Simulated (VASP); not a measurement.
# GaSnH3 (Pm-3m) in VASP: notebook

The runs below take GaSnH3 through single point, with PBE.

Program: VASP 6.6.1. These are calculated values, not measurements. Logs are shortened: lines on timing, memory, paths and dates and some standing lists are left out, and cuts for length are marked.

**1. The cell of the first run**

The structure is cubic, space group Pm-3m (No. 221). Conventional cell: a = 4.150 Å, b = 4.150 Å, c = 4.150 Å, α = 90.00°, β = 90.00°, γ = 90.00°. Within 3.9 Å of Ga (site symmetry m-3m) lie 12 H at 2.93 Å and 8 Sn at 3.59 Å. Within 2.7 Å of Sn (site symmetry m-3m) lie 6 H at 2.07 Å. H (site symmetry 4/mmm) has 2 Sn at 2.07 Å within 2.7 Å.

**2. Single point, PBE**

INCAR

```
ALGO = Normal
EDIFF = 1E-6
ENCUT = 500
GGA = PE
GGA_COMPAT = False
ISIF = 2
ISMEAR = 0
LASPH = True
LCHARG = False
LREAL = False
LWAVE = False
NBANDS = 23
NELM = 120
PREC = Accurate
SIGMA = 0.1
```

KPOINTS

```
Automatic mesh
0
Gamma
  10 10 10
  0.5 0.5 0.5
```

POSCAR

```
GaSnH3
1.0
    4.1497702604      0.0000000000      0.0000000000
    0.0000000000      4.1497702604      0.0000000000
    0.0000000000      0.0000000000      4.1497702604
Ga Sn H
1 1 3
Direct
    0.0000000000      0.0000000000      0.0000000000
    0.5000000000      0.5000000000      0.5000000000
    0.0000000000      0.5000000000      0.5000000000
    0.5000000000      0.0000000000      0.5000000000
    0.5000000000      0.5000000000      0.0000000000
```

Potentials or basis: VASP PAW PBE potentials, release 64 (Ga_d, Sn_d, H).

The run is started by

```sh
$ cat potpaw_PBE.64/Ga_d/POTCAR potpaw_PBE.64/Sn_d/POTCAR potpaw_PBE.64/H/POTCAR > POTCAR
$ mpirun -np 1 vasp_std > vasp.out
```

OUTCAR:

```text
EDIFF = 1E-6
   ENCUT = 500
   GGA = PE
   ISIF = 2
   ISMEAR = 0
   LASPH = True
   LREAL = False
   NELM = 120
   PREC = Accurate

 ion  position               nearest neighbor table
   1  0.000  0.000  0.000-
   2  0.500  0.500  0.500-   3 2.07   4 2.07   5 2.07   5 2.07   4 2.07   3 2.07
   3  0.000  0.500  0.500-   2 2.07   2 2.07
   4  0.500  0.000  0.500-   2 2.07   2 2.07
   5  0.500  0.500  0.000-   2 2.07   2 2.07

  LATTYP: Found a simple cubic cell.
 ALAT       =     4.1497702604

  Lattice vectors:

 A1 = (   4.1497702604,   0.0000000000,   0.0000000000)
 A2 = (   0.0000000000,   4.1497702604,   0.0000000000)
 A3 = (   0.0000000000,   0.0000000000,   4.1497702604)

Analysis of symmetry for initial positions (statically):
=====================================================================
 Subroutine PRICEL returns:
 Original cell was already a primitive cell.

 Routine SETGRP: Setting up the symmetry group for a
 simple cubic supercell.

 Subroutine GETGRP returns: Found 48 space group operations
 (whereof 48 operations were pure point group operations)
 out of a pool of 48 trial point group operations.

The static configuration has the point symmetry O_h .

Analysis of symmetry for dynamics (positions and initial velocities):
=====================================================================
 Subroutine PRICEL returns:
 Original cell was already a primitive cell.

 Routine SETGRP: Setting up the symmetry group for a
 simple cubic supercell.

 Subroutine GETGRP returns: Found 48 space group operations
 (whereof 48 operations were pure point group operations)
 out of a pool of 48 trial point group operations.

The dynamic configuration has the point symmetry O_h .

 Subroutine INISYM returns: Found 48 space group operations
 (whereof 48 operations are pure point group operations),
 and found     1 'primitive' translations

----------------------------------------------------------------------------------------

                                     Primitive cell

  volume of cell :      71.4615

  direct lattice vectors                    reciprocal lattice vectors
     4.149770260  0.000000000  0.000000000     0.240977196  0.000000000  0.000000000
     0.000000000  4.149770260  0.000000000     0.000000000  0.240977196  0.000000000
     0.000000000  0.000000000  4.149770260     0.000000000  0.000000000  0.240977196

  length of vectors
     4.149770260  4.149770260  4.149770260     0.240977196  0.240977196  0.240977196

  position of ions in fractional coordinates (direct lattice)
     0.000000000  0.000000000  0.000000000
     0.500000000  0.500000000  0.500000000
     0.000000000  0.500000000  0.500000000
     0.500000000  0.000000000  0.500000000
     0.500000000  0.500000000  0.000000000

  ion indices of the primitive-cell ions
   primitive index   ion index
                 1           1
                 2           2
                 3           3
                 4           4
                 5           5

----------------------------------------------------------------------------------------

 KPOINTS: Automatic mesh

Automatic generation of k-mesh.
 Grid dimensions read from file:
 generate k-points for:   10   10   10

 Generating k-lattice:

  Cartesian coordinates                     Fractional coordinates (reciprocal lattice)
     0.024097720  0.000000000  0.000000000     0.100000000  0.000000000  0.000000000
     0.000000000  0.024097720  0.000000000     0.000000000  0.100000000  0.000000000
     0.000000000  0.000000000  0.024097720     0.000000000  0.000000000  0.100000000

  Length of vectors
     0.024097720  0.024097720  0.024097720

  Shift w.r.t. Gamma in fractional coordinates (k-lattice)
     0.500000000  0.500000000  0.500000000

 Subroutine IBZKPT returns following result:
 ===========================================

 Found     35 irreducible k-points:

 Following reciprocal coordinates:
            Coordinates               Weight
  0.050000  0.050000  0.050000      8.000000
  0.150000  0.050000  0.050000     24.000000
  0.250000  0.050000  0.050000     24.000000
  0.350000  0.050000  0.050000     24.000000
  0.450000  0.050000  0.050000     24.000000
  0.150000  0.150000  0.050000     24.000000
[... 16 lines left out ...]
  0.350000  0.350000  0.150000     24.000000
  0.450000  0.350000  0.150000     48.000000
 [... further k-points ...]
   k-points           NKPTS =     35   k-points in BZ     NKDIM =     35   number of bands    NBANDS=     23
   number of dos      NEDOS =    301   number of ions     NIONS =      5
   total plane-waves  NPLWV =  27000
   dimension x,y,z NGX =    30 NGY =   30 NGZ =   30
   dimension x,y,z NGXF=    60 NGYF=   60 NGZF=   60
   ions per type =               1   1   3
   NGX,Y,Z   is equivalent  to a cutoff of  12.02, 12.02, 12.02 a.u.
   NGXF,Y,Z  is equivalent  to a cutoff of  24.04, 24.04, 24.04 a.u.
 SYSTEM =  unknown system
   PREC   = accura    normal or accurate (medium, high low for compatibility)
   ISTART =      0    job   : 0-new  1-cont  2-samecut
   ICHARG =      2    charge: 1-file 2-atom 10-const
   ISPIN  =      1    spin polarized calculation?
   LNONCOLLINEAR =      F non collinear calculations
   LSORBIT =      F    spin-orbit coupling
   LASPH  =      T    aspherical Exc in radial PAW
   ENCUT  =  500.0 eV  36.75 Ry    6.06 a.u.   7.57  7.57  7.57*2*pi/ulx,y,z
   NELM   =    120;   NELMIN=  2; NELMDL= -5     # of ELM steps
   EDIFF  = 0.1E-05   stopping-criterion for ELM
   LREAL  =      F    real-space projection
   EDIFFG = 0.1E-04   stopping-criterion for IOM
   NSW    =      0    number of steps for IOM
   IBRION =     -1    ionic relax: 0-MD 1-quasi-New 2-CG
   NFREE  =      0    steps in history (QN), initial steepest desc. (CG)
   ISIF   =      2    stress and relaxation
   ISYM   =      2    0-nonsym 1-usesym 2-fastsym
   POTIM  = 0.5000    time-step for ionic-motion
   TEBEG  =    0.0;   TEEND  =   0.0 temperature during run
   PSTRESS=    0.0 pullay stress
   NELECT =      30.0000    total number of electrons
   NUPDOWN=      -1.0000    fix difference up-down
   EMIN   =  10.00;   EMAX   =-10.00  energy-range for DOS
   EFERMI =   0.00;   METHOD = LEGACY
   ISMEAR =     0;   SIGMA  =   0.10  broadening in eV -4-tet -1-fermi 0-gaus
   EFERMI_NEDOS =   21; number of points for ismear=-14 and -15
   IALGO  =     38    algorithm
   IMIX   =      4    mixing-type and parameters
     AMIX     =   0.40;   BMIX     =  1.00
     AMIX_MAG =   1.60;   BMIX_MAG =  1.00
  volume/ion in A,a.u.               =      14.29        96.45
  Fermi-wavevector in a.u.,A,eV,Ry     =   1.225814  2.316452 20.444381  1.502620
  Thomas-Fermi vector in A             =   2.360838
   LORBIT       =      0    0 simple, 1 ext, 2 COOP (PROOUT), +10 PAW based schemes
   GGA     = PE    functional components
   LHFCALC =     F    Hartree Fock is set to
   AEXX    =    0.0000 exact exchange contribution
   IVDW    =     0    specifies the selected vdW correction
   LEPSILON=     F    determine dielectric tensor
   LRPA    =     F    only Hartree local field effects (RPA)
 non-spin polarized calculation
 Gauss-broadening in eV      SIGMA  =   0.10
  energy-cutoff  :      500.00
  volume of cell :       71.46
 maximum number of plane-waves:      1828
   NGX = 15   NGY = 15   NGZ = 15

 number of electron      29.9999979 magnetization

 Free energy of the ion-electron system (eV)
  ---------------------------------------------------
  ext. energy  EPLUGINS =         0.00000000
  ---------------------------------------------------
  free energy    TOTEN  =       -14.32676736 eV

  energy without entropy =      -14.31831045  energy(sigma->0) =      -14.32253890

 E-fermi :   4.3855     XC(G=0):  -9.3412

 val. band max:        4.3639871959   @ k =   0.2500   0.2500   0.0500
 cond. band min:       4.4329987375   @ k =   0.2500   0.0500   0.0500
 fundamental gap:      0.0690115416
 Fermi energy:         4.3855191529

 k-point     1 :       0.0500    0.0500    0.0500
  band No.  band energies     occupation
      1     -17.1692      2.00000
      2     -17.1692      2.00000
      3     -17.0923      2.00000
      4     -17.0923      2.00000
      5     -17.0923      2.00000
      6     -11.2565      2.00000
[... 15 lines left out ...]
     22      12.7499      0.00000
     23      12.7499      0.00000

 k-point     2 :       0.1500    0.0500    0.0500
  band No.  band energies     occupation
      1     -17.1690      2.00000
      2     -17.1612      2.00000
      3     -17.0934      2.00000
      4     -17.0934      2.00000
      5     -17.0922      2.00000
      6     -11.2563      2.00000
[... 15 lines left out ...]
     22      11.8966      0.00000
     23      13.2320      0.00000

 k-point     3 :       0.2500    0.0500    0.0500
  band No.  band energies     occupation
      1     -17.1688      2.00000
      2     -17.1483      2.00000
      3     -17.0951      2.00000
      4     -17.0951      2.00000
      5     -17.0921      2.00000
      6     -11.2560      2.00000
[... 15 lines left out ...]
     22      11.5214      0.00000
     23      13.3819      0.00000
[... 495 lines left out ...]
 k-point    23 :       0.3500    0.3500    0.1500
  band No.  band energies     occupation
      1     -17.1436      2.00000
      2     -17.1172      2.00000
      3     -17.1020      2.00000
      4     -17.0977      2.00000
      5     -17.0976      2.00000
      6     -11.2552      2.00000
[... 15 lines left out ...]
     22      12.1409      0.00000
     23      12.8584      0.00000

 k-point    24 :       0.4500    0.3500    0.1500
  band No.  band energies     occupation
      1     -17.1419      2.00000
      2     -17.1106      2.00000
      3     -17.1032      2.00000
      4     -17.0987      2.00000
      5     -17.0976      2.00000
      6     -11.2566      2.00000
[... 15 lines left out ...]
     22      12.4201      0.00000
     23      12.9530      0.00000

 [... further k-points ...]

------------------------ aborting loop because EDIFF is reached ----------------------------------------

  FORCE on cell =-STRESS in cart. coord.  units (eV):
  Direction    XX          YY          ZZ          XY          YZ          ZX
  --------------------------------------------------------------------------------------
  -------------------------------------------------------------------------------------
  Total        0.1792299      0.1792299      0.1792299      0.0000000      0.0000000     -0.0000000
  in kB        4.0183607      4.0183607      4.0183607      0.0000000      0.0000000     -0.0000000
  external PRESSURE =       4.0183607 kB  Pullay stress =       0.0000000 kB

 VOLUME and BASIS-vectors are now :
 -----------------------------------------------------------------------------
  energy-cutoff  :      500.00
  volume of cell :       71.46
      direct lattice vectors                 reciprocal lattice vectors
     4.149770260  0.000000000  0.000000000     0.240977196  0.000000000  0.000000000
     0.000000000  4.149770260  0.000000000     0.000000000  0.240977196  0.000000000
     0.000000000  0.000000000  4.149770260     0.000000000  0.000000000  0.240977196

 POSITION                                       TOTAL-FORCE (eV/Angst)
 -----------------------------------------------------------------------------------
      0.00000      0.00000      0.00000         0.000000      0.000000      0.000000
      2.07489      2.07489      2.07489         0.000000      0.000000      0.000000
      0.00000      2.07489      2.07489         0.000000      0.000000      0.000000
      2.07489      0.00000      2.07489         0.000000      0.000000      0.000000
      2.07489      2.07489      0.00000         0.000000      0.000000      0.000000
 -----------------------------------------------------------------------------------
    total drift:                                0.000000      0.000000      0.000000

  FREE ENERGIE OF THE ION-ELECTRON SYSTEM (eV)
  ---------------------------------------------------
  free  energy   TOTEN  =       -14.3267673605 eV

  energy  without entropy=      -14.3183104467  energy(sigma->0) =      -14.32253890
```

It took 32 s on 1 thread of Intel Xeon (Emerald Rapids), shared host; peak memory 0.2 GiB.

Results:

```yaml
Free_energy: -14.3268 eV
Pressure: 0.4 GPa
Band_gap_on_the_k_mesh: zero (bands 15 and 16 overlap by 1.05 eV)
```

Caveat: spin-orbit coupling is left out, which moves the levels of the heavy elements.

**3. Single point, PBE**

INCAR

```
SYSTEM = GaSnH3
  PREC = Accurate
  ENCUT = 500
  EDIFF = 1E-6
  ISMEAR = 0
  SIGMA = 0.1
  LREAL = .False.
  LASPH = .True.
  NELM = 120
  ALGO = Normal
  ISIF = 2
  LWAVE = .False.
  LCHARG = .False.
  GGA = PE
  NBANDS = 23
  GGA_COMPAT = .False.
```

KPOINTS

```
Automatic mesh
0
Gamma
  10 10 10
  0 0 0
```

POSCAR is that of step 2.

Potentials or basis: VASP PAW PBE potentials, release 64 (Ga_d, Sn_d, H).

The run is started by

```sh
$ cat potpaw_PBE.64/Ga_d/POTCAR potpaw_PBE.64/Sn_d/POTCAR potpaw_PBE.64/H/POTCAR > POTCAR
$ mpirun -np 1 vasp_std > vasp.out
```

OUTCAR:

```text
SYSTEM = GaSnH3
   PREC = Accurate
   ENCUT = 500
   EDIFF = 1E-6
   ISMEAR = 0
   LREAL = .False.
   LASPH = .True.
   NELM = 120
   ISIF = 2
   GGA = PE

 ion  position               nearest neighbor table
   1  0.000  0.000  0.000-
   2  0.500  0.500  0.500-   3 2.07   4 2.07   5 2.07   5 2.07   4 2.07   3 2.07
   3  0.000  0.500  0.500-   2 2.07   2 2.07
   4  0.500  0.000  0.500-   2 2.07   2 2.07
   5  0.500  0.500  0.000-   2 2.07   2 2.07

  LATTYP: Found a simple cubic cell.
 ALAT       =     4.1497702604

  Lattice vectors:

 A1 = (   4.1497702604,   0.0000000000,   0.0000000000)
 A2 = (   0.0000000000,   4.1497702604,   0.0000000000)
 A3 = (   0.0000000000,   0.0000000000,   4.1497702604)

Analysis of symmetry for initial positions (statically):
=====================================================================
 Subroutine PRICEL returns:
 Original cell was already a primitive cell.

 Routine SETGRP: Setting up the symmetry group for a
 simple cubic supercell.

 Subroutine GETGRP returns: Found 48 space group operations
[... 172 lines left out ...]

 val. band max:        4.4447490320   @ k =   0.2000   0.2000   0.0000
 cond. band min:       4.4521264563   @ k =   0.2000   0.2000   0.1000
 fundamental gap:      0.0073774242
 Fermi energy:         4.4516762534

 k-point     1 :       0.0000    0.0000    0.0000
  band No.  band energies     occupation
      1     -17.2686      2.00000
      2     -17.2686      2.00000
      3     -17.1892      2.00000
      4     -17.1892      2.00000
      5     -17.1892      2.00000
      6     -11.1790      2.00000
[... 613 lines left out ...]
     22      11.3310      0.00000
     23      12.7952      0.00000

 [... further k-points ...]

------------------------ aborting loop because EDIFF is reached ----------------------------------------

  FORCE on cell =-STRESS in cart. coord.  units (eV):
  Direction    XX          YY          ZZ          XY          YZ          ZX
  --------------------------------------------------------------------------------------
  -------------------------------------------------------------------------------------
  Total       -0.0406328     -0.0406328     -0.0406328     -0.0000000      0.0000000     -0.0000000
  in kB       -0.9109936     -0.9109936     -0.9109936     -0.0000000      0.0000000     -0.0000000
  external PRESSURE =      -0.9109936 kB  Pullay stress =       0.0000000 kB

 VOLUME and BASIS-vectors are now :
 -----------------------------------------------------------------------------
  energy-cutoff  :      500.00
  volume of cell :       71.46
      direct lattice vectors                 reciprocal lattice vectors
     4.149770260  0.000000000  0.000000000     0.240977196  0.000000000  0.000000000
     0.000000000  4.149770260  0.000000000     0.000000000  0.240977196  0.000000000
     0.000000000  0.000000000  4.149770260     0.000000000  0.000000000  0.240977196

 POSITION                                       TOTAL-FORCE (eV/Angst)
 -----------------------------------------------------------------------------------
      0.00000      0.00000      0.00000         0.000000      0.000000      0.000000
      2.07489      2.07489      2.07489         0.000000      0.000000      0.000000
      0.00000      2.07489      2.07489         0.000000      0.000000      0.000000
      2.07489      0.00000      2.07489         0.000000      0.000000      0.000000
      2.07489      2.07489      0.00000         0.000000      0.000000      0.000000
 -----------------------------------------------------------------------------------
    total drift:                                0.000000      0.000000      0.000000

  FREE ENERGIE OF THE ION-ELECTRON SYSTEM (eV)
  ---------------------------------------------------
  free  energy   TOTEN  =       -14.3350155899 eV

  energy  without entropy=      -14.3259531300  energy(sigma->0) =      -14.33048436
```

stdout:

```text
POSCAR found type information on POSCAR GaSnH
 POSCAR found :  3 types and       5 ions
 scaLAPACK will be used
 LDA part: xc-table for (Slater+PW92), standard interpolation
 POSCAR, INCAR and KPOINTS ok, starting setup
 FFT: planning ... GRIDC
 FFT: planning ... GRID_SOFT
 FFT: planning ... GRID
 WAVECAR not read
 entering main loop
```

It took 52 s on 1 thread of Intel Xeon (Emerald Rapids), shared host; peak memory 0.23 GiB.

What came out:

```
Free energy            : -14.3350 eV
Pressure               : -0.1 GPa
Band gap on the k mesh : zero (bands 15 and 16 overlap by 1.58 eV)
```

Caveat: spin-orbit coupling is left out, which moves the levels of the heavy elements.

(Part 1 of 2 ends here.)

The gap in the log of VASP goes by the Fermi energy; the results here count the filled bands.